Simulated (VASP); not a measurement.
# Si14SnC16 (a cell with a defect) in VASP: notebook

The runs below take Si14SnC16 (a cell with a defect) through single point, with PBE.

All numbers are computed with VASP 6.6.1; they aren't measurements. Logs are shortened: lines on timing, memory, paths and dates and some standing lists are left out, and cuts for length are marked.

## (1) The cell of the first run

The cell holds a defect, 31 atoms: a = 6.188 Å, b = 6.188 Å, c = 10.129 Å, α = 90.00°, β = 90.00°, γ = 120.00°.

## (2) Single point, PBE

File INCAR:

```
PREC = Accurate
ENCUT = 520
EDIFF = 1E-6
ISMEAR = -1
SIGMA = 0.01
LREAL = Auto
LASPH = T
NELM = 120
ALGO = Normal
ISIF = 2
LWAVE = F
LCHARG = F
GGA = PE
NBANDS = 88
NELECT = 136.0
GGA_COMPAT = F
```

File KPOINTS:

```
regular mesh
0
Gamma
  1 1 1
```

File POSCAR:

```
Si14SnC16
1.0
    6.1879230300      0.0000000600      0.0000000000
   -3.0939615600      5.3588985100      0.0000000000
    0.0000000000      0.0000000000     10.1287833600
Si Sn C
14 1 16
Direct
    0.3736284603      0.2163763645      0.9375635417
   -0.0432168103     -0.0068835036      0.2502048775
    0.3389771135      0.6811119809      0.9360481573
    0.1164730294      0.7852231172      0.4337535757
    0.2267064300      0.4377914570      0.5705640840
   -0.0161777295      0.5003589816      0.1873976304
    0.8357357919      0.2109666656      0.9442122178
    0.6760513046      0.3227659483      0.4329830982
    0.4475578109     -0.0547045305      0.6849739750
    0.4636461523      0.0066312083      0.1869091215
    0.8752450227      0.7347498633      0.9330633961
    0.5860633539      0.8158465693      0.4239637523
    0.5938532460      0.5294455491      0.7012332822
    0.4692238112      0.4900622706      0.1799276315
   -0.0141465509      0.0709140134      0.7079525492
    0.4962817109      0.2230936018      0.7695029820
    0.1281490722      0.3039936265      0.1980851923
   -0.1551739034     -0.1949934280      0.4795225475
    0.0440948660      0.0882449997     -0.0738704713
    0.3574447236      0.6253673161      0.7376369633
    0.1383073029      0.8371849146      0.2518910623
    0.0174055011      0.4635264121      0.4595383112
    0.0096802258      0.5442745359      0.0028285727
    0.7130814294      0.1754556380      0.7795050718
    0.6480014490      0.3376331830      0.2476997395
    0.4449968237     -0.0071093018      0.5004331537
    0.4943118109      0.0174360403      0.0082116476
    0.8953141707      0.7194773215      0.7570278411
    0.6069009092      0.8248334906      0.2490209249
    0.5996010911      0.5508628235      0.5142835832
    0.5370580265      0.5491579962      0.0011323176
```

Potentials or basis: VASP PAW PBE potentials, release 64 (Si, Sn_d, C).

Command:

```sh
> cat potpaw_PBE.64/Si/POTCAR potpaw_PBE.64/Sn_d/POTCAR potpaw_PBE.64/C/POTCAR > POTCAR
> mpirun -np 1 vasp_gam > vasp.out
```

OUTCAR:

```text
PREC = Accurate
   ENCUT = 520
   EDIFF = 1E-6
   ISMEAR = -1
   LREAL = Auto
   LASPH = T
   NELM = 120
   ISIF = 2
   GGA = PE
   NELECT = 136.0

 ion  position               nearest neighbor table
   1  0.374  0.216  0.938-  19 1.78  16 1.86  27 1.87  31 1.90  14 2.87   7 2.88  13 2.95   3 2.99
                            10 3.02  11 3.03  15 3.13
   2  0.957  0.993  0.250-  17 1.75  21 1.81  29 1.88  18 2.53  12 2.65   4 2.71   6 3.12  14 3.15

   3  0.339  0.681  0.936-  23 1.90  31 1.90  27 1.95  20 2.05   9 2.91   1 2.99  14 3.02   7 3.02
                            11 3.05  10 3.09
   4  0.116  0.785  0.434-  22 1.79  18 1.81  21 1.86  26 1.90   2 2.71   8 2.80  12 2.82   5 2.91
                             6 2.93   9 3.10  10 3.13
   5  0.227  0.438  0.571-  22 1.78  20 1.98  30 2.13  15 2.43  13 2.44  12 2.72   4 2.91   9 2.96
[... 7 lines left out ...]
   9  0.448  0.945  0.685-  16 1.81  24 1.82  20 1.85  26 1.89   3 2.91   5 2.96  12 3.01  15 3.03
                             4 3.10  13 3.13  15 3.32
  10  0.464  0.007  0.187-  27 1.82  29 1.86  21 1.86  25 1.88  12 2.94  14 2.98   1 3.02   8 3.03
                             6 3.05   3 3.09   4 3.13   6 3.14
  11  0.875  0.735  0.933-  28 1.79  23 1.89  19 1.90  31 1.94  13 2.82  15 2.93   1 3.03   3 3.05
                             7 3.08   7 3.13
  12  0.586  0.816  0.424-  18 1.73  29 1.78  26 1.88  30 1.92   2 2.65   5 2.72   4 2.82   8 2.90
                            10 2.94   9 3.01  14 3.04
  13  0.594  0.529  0.701-  28 1.73  16 1.81  20 1.87  30 1.90   5 2.44  11 2.82   1 2.95  15 3.00
                             9 3.13  15 3.40
  14  0.469  0.490  0.180-  17 1.84  31 1.85  25 1.90  29 1.93   1 2.87  10 2.98   3 3.02   6 3.04
                            12 3.04   2 3.15
  15  0.986  0.071  0.708-  28 2.02  24 2.21  19 2.23   5 2.43  18 2.72   7 2.85  16 2.88  11 2.93
                            13 3.00   9 3.03   1 3.13   9 3.32  13 3.40
  16  0.496  0.223  0.770-  24 1.51   9 1.81  13 1.81   1 1.86  15 2.88
  17  0.128  0.304  0.198-   2 1.75   6 1.84  14 1.84
  18  0.845  0.805  0.480-  30 1.59  12 1.73   4 1.81   2 2.53  15 2.72
  19  0.044  0.088  0.926-   1 1.78   7 1.80  11 1.90  15 2.23
  20  0.357  0.625  0.738-   9 1.85  13 1.87   5 1.98   3 2.05
  21  0.138  0.837  0.252-   2 1.81   4 1.86  10 1.86   6 1.92
  22  0.017  0.464  0.460-   5 1.78   4 1.79   8 1.86
  23  0.010  0.544  0.003-   7 1.88   6 1.88  11 1.89   3 1.90
  24  0.713  0.175  0.780-  16 1.51   7 1.80   9 1.82  15 2.21
  25  0.648  0.338  0.248-  10 1.88   8 1.89   6 1.90  14 1.90
  26  0.445  0.993  0.500-  12 1.88   9 1.89   4 1.90   8 1.94
  27  0.494  0.017  0.008-  10 1.82   1 1.87   7 1.95   3 1.95
  28  0.895  0.719  0.757-  13 1.73  11 1.79  15 2.02
  29  0.607  0.825  0.249-  12 1.78  10 1.86   2 1.88  14 1.93
  30  0.600  0.551  0.514-  18 1.59   8 1.89  13 1.90  12 1.92   5 2.13
  31  0.537  0.549  0.001-  14 1.85   1 1.90   3 1.90  11 1.94

  LATTYP: Found a hexagonal cell.
 ALAT       =     6.1879230300
 C/A-ratio  =     1.6368631786

[... 178 lines left out ...]
   NUPDOWN=      -1.0000    fix difference up-down
   EMIN   =  10.00;   EMAX   =-10.00  energy-range for DOS
   EFERMI =   0.00;   METHOD = LEGACY
   ISMEAR =    -1;   SIGMA  =   0.01  broadening in eV -4-tet -1-fermi 0-gaus
   EFERMI_NEDOS =   21; number of points for ismear=-14 and -15
   IALGO  =     38    algorithm
   IMIX   =      4    mixing-type and parameters
     AMIX     =   0.40;   BMIX     =  1.00
     AMIX_MAG =   1.60;   BMIX_MAG =  1.00
  volume/ion in A,a.u.               =      10.83        73.12
  Fermi-wavevector in a.u.,A,eV,Ry     =   1.211142  2.288727 19.957924  1.466866
  Thomas-Fermi vector in A             =   2.346667
   LORBIT       =      0    0 simple, 1 ext, 2 COOP (PROOUT), +10 PAW based schemes
   GGA     = PE    functional components
   LHFCALC =     F    Hartree Fock is set to
   AEXX    =    0.0000 exact exchange contribution
   IVDW    =     0    specifies the selected vdW correction
   LEPSILON=     F    determine dielectric tensor
   LRPA    =     F    only Hartree local field effects (RPA)
 non-spin polarized calculation
  energy-cutoff  :      520.00
  volume of cell :      335.88
 maximum number of plane-waves:      4519
 NGX is ok and might be reduce to    48
   NGX = 23   NGY = 23   NGZ = 37

 number of electron     136.0000001 magnetization

 Free energy of the ion-electron system (eV)
  ---------------------------------------------------
  ext. energy  EPLUGINS =         0.00000000
  ---------------------------------------------------
  free energy    TOTEN  =      -185.68181669 eV

  energy without entropy =     -185.68181669  energy(sigma->0) =     -185.68181669

 E-fermi :   9.2284     XC(G=0): -11.2266

 val. band max:        8.9651667149   @ k =   0.0000   0.0000   0.0000
 cond. band min:      10.0501035690   @ k =   0.0000   0.0000   0.0000
 fundamental gap:      1.0849368541
 Fermi energy:         9.2284490857

 k-point     1 :       0.0000    0.0000    0.0000
  band No.  band energies     occupation
      1     -12.7866      2.00000
      2     -12.7595      2.00000
      3     -12.7126      2.00000
      4     -12.5980      2.00000
      5     -12.5653      2.00000
      6      -8.2488      2.00000
[... 72 lines left out ...]
     79      12.2293      0.00000
     80      12.4578      0.00000
 [bands above 80 left out]

------------------------ aborting loop because EDIFF is reached ----------------------------------------

  FORCE on cell =-STRESS in cart. coord.  units (eV):
  Direction    XX          YY          ZZ          XY          YZ          ZX
  --------------------------------------------------------------------------------------
  -------------------------------------------------------------------------------------
  Total       47.1548094     52.3065240     56.2063944     -6.1937471      4.4644121      8.0711666
  in kB      224.9359423    249.5104405    268.1134427    -29.5451588     21.2959558     38.5007487
  external PRESSURE =     247.5199418 kB  Pullay stress =       0.0000000 kB

 VOLUME and BASIS-vectors are now :
 -----------------------------------------------------------------------------
  energy-cutoff  :      520.00
  volume of cell :      335.88
      direct lattice vectors                 reciprocal lattice vectors
     6.187923030  0.000000060  0.000000000     0.161605112  0.093302757  0.000000000
    -3.093961560  5.358898510  0.000000000    -0.000000002  0.186605511  0.000000000
     0.000000000  0.000000000 10.128783360     0.000000000  0.000000000  0.098728541

 POSITION                                       TOTAL-FORCE (eV/Angst)
 -----------------------------------------------------------------------------------
      1.64252      1.15954      9.49638         0.065625      0.054660     -0.036975
      2.84784      5.32201      2.53427         0.020142     -0.017525     -0.183027
     -0.00977      3.65001      9.48103         0.018140     -0.029318     -0.067250
     -1.70872      4.20793      4.39340        -0.063091      0.035517      0.024171
      0.04833      2.34608      5.77912        -0.886680      0.596476      0.316824
      4.53973      2.68137      1.89811        -0.025851     -0.005518      0.010793
[... 23 lines left out ...]
      2.00594      2.95202      5.20907         0.259961      0.039463      0.138743
      1.62420      2.94288      0.01147        -0.002387     -0.000756     -0.030229
 -----------------------------------------------------------------------------------
    total drift:                               -0.008407     -0.006271      0.000273

  FREE ENERGIE OF THE ION-ELECTRON SYSTEM (eV)
  ---------------------------------------------------
  free  energy   TOTEN  =      -185.6818166896 eV

  energy  without entropy=     -185.6818166896  energy(sigma->0) =     -185.68181669
```

Run time: 72 s. Hardware: 1 thread of Intel Xeon 8481C, shared host; peak memory 0.41 GiB.

What came out:

```yaml
Free_energy: -185.6818 eV
Largest_force: 1.115 eV/Å
```

Forces in eV/Å, atoms in the order of the input:
```
Si   0.066  0.055 -0.037
Si   0.020 -0.018 -0.183
Si   0.018 -0.029 -0.067
Si  -0.063  0.036  0.024
Si  -0.887  0.596  0.317
Si  -0.026 -0.006  0.011
Si  -0.090  0.056 -0.039
Si  -0.126  0.070  0.093
Si   0.047 -0.004 -0.076
Si   0.029  0.001  0.113
Si  -0.018 -0.138 -0.062
Si   0.117  0.200 -0.026
Si   0.041  0.096  0.034
Si   0.050  0.025  0.092
Sn   0.194 -0.388 -0.748
C   -0.129  0.005 -0.087
C   -0.014  0.179  0.196
C   -0.046 -0.144  0.014
C    0.001  0.015  0.347
C    0.330  0.083 -0.064
C   -0.041 -0.097  0.114
C    0.278 -0.149 -0.075
C    0.026 -0.028 -0.041
C   -0.104  0.038 -0.084
C   -0.021  0.005  0.023
C    0.034 -0.024  0.023
C   -0.024 -0.076 -0.013
C    0.053 -0.406 -0.006
C    0.028  0.009  0.099
C    0.260  0.039  0.139
C   -0.002 -0.001 -0.030
```

Caveat: the k points lie up to 1.17 Å⁻¹ apart, too coarse for converged energies, forces and pressures; the cell carries a net charge on a neutralising background, which shifts energy and pressure; the cell is charged against a uniform background, so pressure and absolute levels hang on convention; spin-orbit coupling is left out, which moves the levels of the heavy elements.

## (3) Single point, PBE

File INCAR:

```
ALGO = Normal
EDIFF = 1E-6
ENCUT = 520
GGA = PE
GGA_COMPAT = F
ISIF = 2
ISMEAR = -1
LASPH = T
LCHARG = F
LREAL = Auto
LWAVE = F
NBANDS = 88
NELECT = 136.0
NELM = 120
PREC = Accurate
SIGMA = 0.01
```

File KPOINTS:

```
k-points
0
Gamma
  1 1 1
```

File POSCAR:

```
Si14SnC16
1.0
    6.1879230300      0.0000000600      0.0000000000
   -3.0939615600      5.3588985100      0.0000000000
    0.0000000000      0.0000000000     10.1287833600
Si Sn C
14 1 16
Direct
    0.3839756403      0.1719797408      0.9286278189
   -0.0503086609     -0.1004689669      0.2308432234
    0.3556601567      0.6644813243      0.9447899772
    0.1304297971      0.8428399948      0.4318962944
   -0.0064597181      0.5929782015      0.7182079764
   -0.0096118709      0.4226194985      0.1833800698
    0.8511968323      0.1880668102      0.9509640652
    0.6456494230      0.3070390227      0.4340073081
    0.5068924543     -0.0162081872      0.6631340371
    0.4663243239     -0.0734669685      0.1905521060
    0.8691499620      0.6950519665      0.9552446386
    0.6553511952      0.8256009985      0.4249939847
    0.5375429534      0.5521643976      0.7027447174
    0.4686435864      0.4144435592      0.1676646582
   -0.0200157277      0.1088091144      0.6482467604
    0.5173445817      0.2409022986      0.7574598772
    0.1181780228      0.1789283733      0.1333980550
   -0.0117936305      0.0360023614      0.3994574527
    0.0513728960      0.0514713978     -0.0005114138
    0.3212832489      0.6832777247      0.7544220987
    0.1395152782      0.7442512644      0.2575780237
   -0.1081814050      0.5781053701      0.5367181632
    0.0347981077      0.5162271673      0.0122063031
    0.7782079128      0.3067561273      0.8043490230
    0.6546027740      0.2733684838      0.2494700410
    0.4572259357     -0.0324286842      0.4819726937
    0.5185205034     -0.0138343786      0.0097563544
    0.8489038270      0.7685081069      0.7796729103
    0.5967666151      0.7286512250      0.2439557558
    0.6300225169      0.5608840990      0.5253297273
    0.5311873707      0.4965005333     -0.0064407538
```

Potentials or basis: VASP PAW PBE potentials, release 64 (Si, Sn_d, C).

Command:

```sh
> cat potpaw_PBE.64/Si/POTCAR potpaw_PBE.64/Sn_d/POTCAR potpaw_PBE.64/C/POTCAR > POTCAR
> mpirun -np 1 vasp_gam > vasp.out
```

Wall time 70 s (1 thread of Intel Xeon 8481C, shared host); peak memory 0.42 GiB.

Results (log left out):

| Property | Result |
| --- | --- |
| Free energy | -189.3403 eV |
| Largest force | 1.066 eV/Å |

Forces on the atoms (eV/Å):
```
Si  -0.182  0.143  0.130
Si  -0.058  0.571  0.716
Si  -0.139  0.068  0.031
Si   0.323 -0.398 -0.033
Si   0.349 -0.609 -0.279
Si  -0.223  0.379 -0.073
Si  -0.085  0.018 -0.047
Si  -0.010  0.053  0.072
Si  -0.106 -0.146  0.158
Si  -0.063  0.338 -0.021
Si  -0.083  0.086 -0.374
Si  -0.194 -0.248  0.060
Si   0.093 -0.219 -0.087
Si  -0.121  0.396  0.085
Sn   0.444 -0.079  0.127
C    0.181 -0.128  0.201
C   -0.218  0.503  0.626
C    0.132 -0.619  0.365
C   -0.070  0.105 -1.025
C    0.240 -0.322  0.068
C   -0.090  0.395 -0.030
C    0.854 -0.566 -0.295
C   -0.154  0.155 -0.102
C   -0.322 -0.248 -0.147
C   -0.145  0.294  0.077
C    0.026 -0.005  0.124
C   -0.156  0.117  0.085
C    0.426 -0.378 -0.459
C   -0.055  0.451  0.134
C   -0.529 -0.330 -0.151
C   -0.068  0.221  0.064
```

Levels at points of the mesh, in eV from the Fermi level:
| k point | band 65 | band 66 | band 67 | band 68 | band 69 | band 70 | band 71 | band 72 |
| --- | --- | --- | --- | --- | --- | --- | --- | --- |
| (0.00, 0.00, 0.00) | -1.34 | -1.25 | -0.76 | -0.30 | 0.54 | 1.42 | 1.55 | 1.70 |

Caveat: the k points lie up to 1.17 Å⁻¹ apart, too coarse for converged energies, forces and pressures; the cell carries a net charge on a neutralising background, which shifts energy and pressure; the cell is charged against a uniform background, so pressure and absolute levels hang on convention; spin-orbit coupling is left out, which moves the levels of the heavy elements.
